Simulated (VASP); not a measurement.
A run of VASP 6.6.1 is set up as follows.

The input INCAR:

```
PREC     = Accurate       # precision mode
ENCUT    = 600            # plane-wave cutoff, eV
EDIFF    = 1E-6           # SCF threshold, eV
ISMEAR   = 0              # smearing method
SIGMA    = 0.1            # smearing width, eV
LREAL    = F              # projectors in reciprocal space
LASPH    = T              # aspherical terms in the spheres
NELM     = 120            # most SCF steps
ALGO     = Normal         # electronic algorithm
ISIF     = 2              # what is computed and relaxed
LWAVE    = F              # write WAVECAR
LCHARG   = T              # write CHGCAR
GGA      = RP             # functional
LELF     = T              # ELF
LVHAR    = T            
NBANDS   = 11             # bands
GGA_COMPAT= F
```

KPOINTS

```
Automatic mesh
0
Gamma
  8 8 8
```

The input POSCAR:

```
AlN
1.0
    0.0000000000      2.1839935600      2.1839935600
    2.1839935600      0.0000000000      2.1839935600
    2.1839935600      2.1839935600      0.0000000000
Al N
1 1
Direct
    0.0000000000      0.0000000000      0.0000000000
    0.2500000000      0.2500000000      0.2500000000
```

Potentials or basis: VASP PAW PBE potentials, release 64 (Al, N).

Command:

```bash
$ cat potpaw_PBE.64/Al/POTCAR potpaw_PBE.64/N/POTCAR > POTCAR
$ mpirun -np 1 vasp_std > vasp.out
```

Q: What does it give for the pressure?

A: 7.8 GPa.

Q: Predict the band gap on the k mesh.

A: 3.36 eV (least direct gap 4.23 eV).

Caveat: the cell stands under pressure; the PAW data sets were made with another functional, which shifts forces and pressure a little. A k mesh can miss the band edges.

Timing: the RPBE single point behind this (2 atoms in its input) took 9.5 s of wall time on one MPI rank of Intel Xeon 8481C. The host was shared with other jobs, which can slow a run.
